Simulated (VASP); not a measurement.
Runs of VASP 6.6.1 on CuO. The structure is that of space group Cccm (No. 66), or close to it. The cells are those of the table. 

| task | level | potentials or basis | U | cell | k mesh | cutoff (eV) | gap on the mesh (eV) | pressure (GPa) |
| --- | --- | --- | --- | --- | --- | --- | --- | --- |
| single point | PBEsol | VASP PAW PBE potentials, release 64 (Cu_sv_GW, O_h) | - | a = 2.874, b = 2.874, c = 5.156 Å, angles 90.0, 90.0, 94.5°, 4 atoms | 8 × 8 × 5 | 1340 | none | -0.9 |
| single point | PBEsol | VASP PAW PBE potentials, release 64 (Cu_sv_GW, O) | - | a = 2.971, b = 2.971, c = 5.224 Å, angles 90.0, 90.0, 94.5°, 4 atoms | 9 × 9 × 5 | 820 | none | (b) |
| single point | PBE | VASP PAW PBE potentials, release 64 (Cu_sv_GW, O_h) | - | a = 2.814, b = 2.814, c = 5.177 Å, angles 90.0, 90.0, 112.1°, 4 atoms | 9 × 9 × 5 | 1340 | none | 19.6 |
| single point | PBEsol | VASP PAW PBE potentials, release 64 (Cu_sv_GW, O_h) | - | a = 2.992, b = 2.992, c = 5.156 Å, angles 90.0, 90.0, 94.5°, 4 atoms | 8 × 8 × 5 | 1340 | none | (a) |
| relaxation of cell and atoms | PBEsol+U | VASP PAW PBE potentials, release 64 (Cu, O) | Cu d U = 6.0 eV | relaxed from a = 2.933, b = 2.933, c = 5.156 Å, angles 90.0, 90.0, 94.5°, 4 atoms | 9 × 9 × 5 | 600 | none | 0.0 |
| relaxation of cell and atoms | PBEsol | VASP PAW PBE potentials, release 64 (Cu, O) | - | relaxed to 30 GPa from a = 2.933, b = 2.933, c = 5.156 Å, angles 90.0, 90.0, 94.5°, 4 atoms | 9 × 9 × 5 | 600 | none | 30.1 |
| single point | PBE+U | VASP PAW PBE potentials, release 64 (Cu_sv_GW, O) | Cu d U = 6.0 eV | a = 2.933, b = 2.933, c = 5.156 Å, angles 90.0, 90.0, 94.5°, 4 atoms | 9 × 9 × 5 | 820 | none | 0.8 |

Alike in all rows: no spin polarisation; smearing fermi-dirac 0.05 eV.

Question: Estimate the missing entries.

Answer: (a) -10.9; (b) -12.0.

Caveats: the PAW data sets were made with another functional, which shifts forces and pressure a little (at least some runs); semilocal functionals often make such compounds metallic where correlation or magnetic order opens a gap, which also shifts bond lengths (at least some runs); U without spin polarisation on a metal has little footing (at least some runs); the stress differs along the axes, from -15 to -9 GPa (at least some runs); the cell stands under pressure (at least some runs); the cell stands under tension (at least some runs); the cell is relaxed towards a set pressure, so the run minimises the enthalpy, not the energy (at least some runs).

A gap of «none» marks levels without a gap at the run's occupations.

The runs don't all hold the same shells in valence.

Wall-clock times with 4 atoms in the input: PBEsol+U cell relaxation, 2.3 min; PBE+U single point, 3.8 min; PBE single point, 7.6 min; PBEsol single point (3 runs), 3.2 to 9.2 min each; PBEsol cell relaxation, 14 min. They ran on one MPI rank of various AMD EPYC and Intel Xeon processors. Launch command: `mpirun -np 1 vasp_std > vasp.out`. This isn't a like-for-like benchmark. The hosts were shared with other jobs.
